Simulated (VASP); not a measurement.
Set up this calculation in VASP 6.6.1, as the native input.

```yaml
Task: single point
Functional: PBE
Dispersion: D3(BJ)
Potentials_or_basis: VASP PAW PBE potentials, release 64 (Ge_d, F)
Cutoff: 520 eV
k_mesh: 2 × 2 × 2
Occupations: fermi-dirac, width 0.1 eV
Spin: no spin polarisation
Dipole_correction: no
Further_INCAR_settings: LREAL = Auto; ALGO = Normal; EDIFF = 1e-07; NBANDS = 130
```

The structure of Ge16F (a cell with a defect) lies in POSCAR:

```
Ge16F
1.0
    0.0000000000      5.6600000000      5.6600000000
    5.6600000000      0.0000000000      5.6600000000
    5.6600000000      5.6600000000      0.0000000000
Ge F
16 1
Direct
   -0.0027120141     -0.0152915194     -0.0075883392
    0.0844081272      0.1550795053      0.1061925795
   -0.0086572438      0.0176855124      0.4869964664
    0.1055477032      0.1685159011      0.6119787986
    0.0630035336      0.4951413428     -0.0816784452
    0.0987720848      0.6498321555      0.1127296820
    0.0027473498      0.5393551237      0.4719876325
    0.1964929329      0.6482950530      0.5281183746
    0.4621024735      0.0053003534      0.0518551237
    0.6254593640      0.1658480565      0.1152650177
    0.4708480565      0.0341696113      0.4843286219
    0.5997879859      0.0534628975      0.6686219081
    0.5129858657      0.5193109541     -0.0038162544
    0.6685070671      0.6052031802      0.1262632509
    0.5409010601      0.4456183746      0.5187632509
    0.6167049470      0.6413162544      0.5923939929
    0.4096466431      0.4010247350      0.8082685512
```

These files were run (other wordings do the same):

INCAR

```
PREC     = Accurate       # precision mode
ENCUT    = 520            # plane-wave cutoff, eV
EDIFF    = 1E-7           # SCF threshold, eV
ISMEAR   = -1             # smearing method
SIGMA    = 0.1            # smearing width, eV
LREAL    = Auto         
LASPH    = T              # aspherical terms in the spheres
NELM     = 100            # most SCF steps
ALGO     = Normal         # electronic algorithm
ISIF     = 2              # what is computed and relaxed
LWAVE    = F              # write WAVECAR
LCHARG   = F              # write CHGCAR
GGA      = PE             # functional
IVDW     = 12             # dispersion correction
NBANDS   = 130            # bands
```

KPOINTS

```
Automatic mesh
0
Gamma
  2 2 2
```

Potentials or basis: VASP PAW PBE potentials, release 64 (Ge_d, F).

Run with:

```console
$ cat potpaw_PBE.64/Ge_d/POTCAR potpaw_PBE.64/F/POTCAR > POTCAR
$ mpirun -np 1 vasp_std > vasp.out
```

It gave:

* Pressure: 4.1 GPa
* Largest force: 3.815 eV/Å
* Band gap on the k mesh: zero (an odd number of electrons rules out a gap without spin polarisation)
* Dispersion energy per atom: -0.288 eV

Caveat: the k points lie up to 0.48 Å⁻¹ apart, too coarse for converged energies and pressures of a metal; the atoms stand as in a frame of molecular dynamics; an odd number of electrons without spin polarisation forces a metal; a magnetic or distorted state may lie lower.

It took 33 min on 1 thread of AMD EPYC 7R43 64-Core Processor (Zen 3), with other jobs on the host, peak memory 0.56 GiB.
